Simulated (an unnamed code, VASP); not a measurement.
Al3Ni2: VASP beside the unnamed code

The input INCAR:

```
SYSTEM = Al3Ni2
PREC = Accurate ; ENCUT = 520
EDIFF = 1E-6 ; ISMEAR = -1
SIGMA = 0.05 ; LREAL = .False.
LASPH = .True. ; NELM = 150
ALGO = Normal ; ISIF = 2
LWAVE = .False. ; LCHARG = .True.
ISPIN = 2 ; MAGMOM = 1 1 0 0 0
LORBIT = 11 ; LMAXMIX = 4
GGA = PS ; LELF = .True.
LVHAR = .True. ; NBANDS = 26
```

The input KPOINTS:

```
regular mesh
0
Gamma
  8 8 6
  0 0 0
```

Contents of POSCAR:

```
Al3Ni2
1.0
    3.9126586514      0.0000000000      0.0000000000
   -1.9563293257      3.3884617884      0.0000000000
    0.0000000000      0.0000000000      4.7812246138
Ni Al
2 3
Direct
    0.6666666667      0.3333333333      0.8534280000
    0.3333333333      0.6666666667      0.1465720000
    0.6666666667      0.3333333333      0.3519170000
    0.3333333333      0.6666666667      0.6480830000
    0.0000000000      0.0000000000      0.0000000000
```

File input.yaml:

```yaml
crystal:
  lattice:
    - [3.9126586514, 0.0, 0.0]
    - [-1.9563293257, 3.3884617884, 0.0]
    - [0.0, 0.0, 4.7812246138]
  atoms:
    - { symbol: Ni, position: [0.6666666667, 0.3333333333, 0.853428], spin: 1.0 }
    - { symbol: Ni, position: [0.3333333333, 0.6666666667, 0.146572], spin: 1.0 }
    - { symbol: Al, position: [0.6666666667, 0.3333333333, 0.351917] }
    - { symbol: Al, position: [0.3333333333, 0.6666666667, 0.648083] }
    - { symbol: Al, position: [0.0, 0.0, 0.0] }
hamiltonian:
  xc: pbesol
  pseudopotentials: { kind: paw }
magnetization:
  spin_polarized: true
kpoints:
  mp_grid: { grid: [8, 8, 6] }
scf:
  occupations: { method: fermi_dirac, width: 0.05 }
output:
  forces: true
  stress: true
  eigenvalues: true
```

Alike in both runs: task single point; functional PBEsol; k mesh 8 × 8 × 6; occupations fermi-dirac, width 0.05 eV; collinear spin.

|  | VASP | unnamed code |
| --- | --- | --- |
| version | VASP 6.6.1 | unnamed code |
| potentials or method | VASP PAW PBE potentials, release 64 (Ni, Al) | unnamed-code PAW |
| plane-wave cutoff (eV) | 520 | 420 |
| valence electrons in the cell | 29 | 45 |

```csv
,VASP,unnamed code,unnamed code less VASP
gap on the k mesh at the Fermi level (eV),none,none,-
pressure (GPa),10.2,10.1,-0.14
"traceless stress, the component that is largest in VASP (GPa)",0.11,0.08,-0.029
rms of the force components (eV/Å),0.047,0.046,-0.0003
net moment per atom (μB),0.00,0.00,0.000
```

VASP's potentials were made for PBE, not for PBEsol. Atom by atom the forces differ by 0.005 eV/Å (rms over components). A gap of «none» marks a metal or a gap that the smearing closes. VASP's potentials hold 29 valence electrons a cell and the unnamed code's 45, so a difference there can come from the potentials and not from the codes.

Run times:

- unnamed code: 9 s of wall time on 1 thread of an Intel Xeon at 2.3 GHz, started by `dft run input.yaml --threads 1 --pin off --max-ram 3584MiB --backend cpu --events-out ev --progress --plain --runs-dir out`.

Each run was timed once on a host shared with other jobs, which can slow it. A time includes anything else that the run computed. The unnamed code was a development build.
